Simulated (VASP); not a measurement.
Wanted: the native input for a VASP 6.6.1 run.

```yaml
Task: relaxation of cell and atoms
Functional: r2SCAN
Potentials_or_basis: VASP PAW PBE potentials, release 64 (Si)
Cutoff: 550 eV
k_mesh: 12 × 12 × 6
Occupations: gaussian, width 0.02 eV
Spin: no spin polarisation
Dipole_correction: no
Further_INCAR_settings: ALGO = Normal; EDIFF = 1e-07; IBRION = 2; EDIFFG = -0.002; NSW = 100; ISIF = 3
```

Si:

```
CELL_PARAMETERS angstrom
3.82000 0.00000 0.00000
-1.91000 3.30822 0.00000
0.00000 0.00000 6.32000
ATOMIC_POSITIONS crystal
Si 0.33333 0.66667 0.00000
Si 0.66667 0.33333 0.50000
Si 0.33333 0.66667 0.37400
Si 0.66667 0.33333 0.87400
```

This isn't the form of Si at room conditions, which is diamond.

One way to write it, as run:

POSCAR

```
Si
1.0
    3.8200000000      0.0000000000      0.0000000000
   -1.9100000000      3.3082170425      0.0000000000
    0.0000000000      0.0000000000      6.3200000000
Si
4
Direct
    0.3333333333      0.6666666667      0.0000000000
    0.6666666667      0.3333333333      0.5000000000
    0.3333333333      0.6666666667      0.3740000000
    0.6666666667      0.3333333333      0.8740000000
```

INCAR.step1

```
SYSTEM = Si
PREC = Accurate
ENCUT = 550
ISMEAR = 0
SIGMA = 0.02
LREAL = .FALSE.
LASPH = .TRUE.
NELM = 120
GGA = PE
ALGO = Normal
EDIFF = 1E-5
LWAVE = .TRUE.
LCHARG = .FALSE.
GGA_COMPAT = .FALSE.
IBRION = 2
ISIF = 3
EDIFFG = -0.005
NELMIN = 4
NSW = 100
```

INCAR.step2

```
SYSTEM = Si
PREC = Accurate
ENCUT = 550
EDIFF = 1E-7
ISMEAR = 0
SIGMA = 0.02
LREAL = .FALSE.
LASPH = .TRUE.
NELM = 120
ALGO = Normal
ISIF = 3
LWAVE = .FALSE.
LCHARG = .FALSE.
METAGGA = R2SCAN
LMIXTAU = .TRUE.
IBRION = 2
NSW = 100
EDIFFG = -0.002
ISTART = 1
GGA_COMPAT = .FALSE.
NELMIN = 4
```

KPOINTS

```
Automatic mesh
0
G
  12 12 6
  0 0 0
```

Potentials or basis: VASP PAW PBE potentials, release 64 (Si).

Launch:

```bash
$ cat potpaw_PBE.64/Si/POTCAR > POTCAR
$ cp INCAR.step1 INCAR
$ mpirun -np 1 vasp_std > vasp.out
$ cp INCAR.step2 INCAR
$ mpirun -np 1 vasp_std > vasp.out
```

Results of the run:

```yaml
Relaxed_volume: 20.11 Å³/atom
Relaxed_cell: a = 3.829 Å, b = 3.829 Å, c = 6.336 Å, α = 90.00°, β = 90.00°, γ = 120.00°
Space_group_after_relaxing_to_0.1_Å: P6_3/mmc (No. 194)
Energy_gained_by_relaxing: 0.3 meV/atom
Ionic_steps: 6
Pressure_after_relaxing: 0.0 GPa
Band_gap_on_the_k_mesh: 0.62 eV (least direct gap 1.38 eV)
```

Caveat: the PAW data sets were made with another functional, which shifts forces and pressure a little.

Wall time 29 min on 1 thread of Intel Xeon 8259CL (shared host), peak memory 0.24 GiB.
